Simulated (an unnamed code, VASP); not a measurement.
**Two plane-wave programs on MgO**

```
Mg O
1.0
     0.00000    2.08035    2.08035
     2.08035    0.00000    2.08035
     2.08035    2.08035    0.00000
Mg O
1 1
Direct
  0.00000 0.00000 0.00000
  0.50000 0.50000 0.50000
```

Alike in both runs: functional LDA; k mesh 10 × 10 × 10; occupations gaussian, width 0.02 eV; no spin polarisation.

The unnamed code relaxed the structure, and its values are those at the end. VASP's run is a single point on that final structure, the one shown.

```csv
,VASP,unnamed code
version,VASP 6.6.1,unnamed code
potentials or method,"VASP PAW LDA potentials, release 64 (Mg, O), cutoff 520 eV","scalar-relativistic, plane waves, PAW"
valence electrons in the cell,8,16
```

```csv
,VASP,unnamed code,unnamed code less VASP
gap on the k mesh at the Fermi level (eV),5.02,5.03,+0.005
least direct gap on the mesh (eV),5.02,5.03,+0.005
pressure (GPa),-1.9,0.0,+1.86
```

LDA's correlation is that of Perdew and Zunger in VASP and of Perdew and Wang (1992) in the unnamed code. VASP's potentials hold 8 valence electrons a cell and the unnamed code's 16, so a difference there can come from the potentials and not from the codes.

Time and hardware:

|  | unnamed code | VASP |
| --- | --- | --- |
| wall time | 9.4 s | not given |
| run on | 2 threads | 1 core |
| processor | AMD EPYC (Zen 3) | Intel Xeon 8259CL |
| launch command | `dft run input.yaml --threads 2 --pin off --max-ram 5120MiB --backend cpu --events-out ev --progress --plain --runs-dir out` | `mpirun -np 1 vasp_std > vasp.out` |

Each time is that of a single run on a shared host, so it is rough. The unnamed code's time covers its whole relaxation, of 4 steps. The unnamed code was a development build.
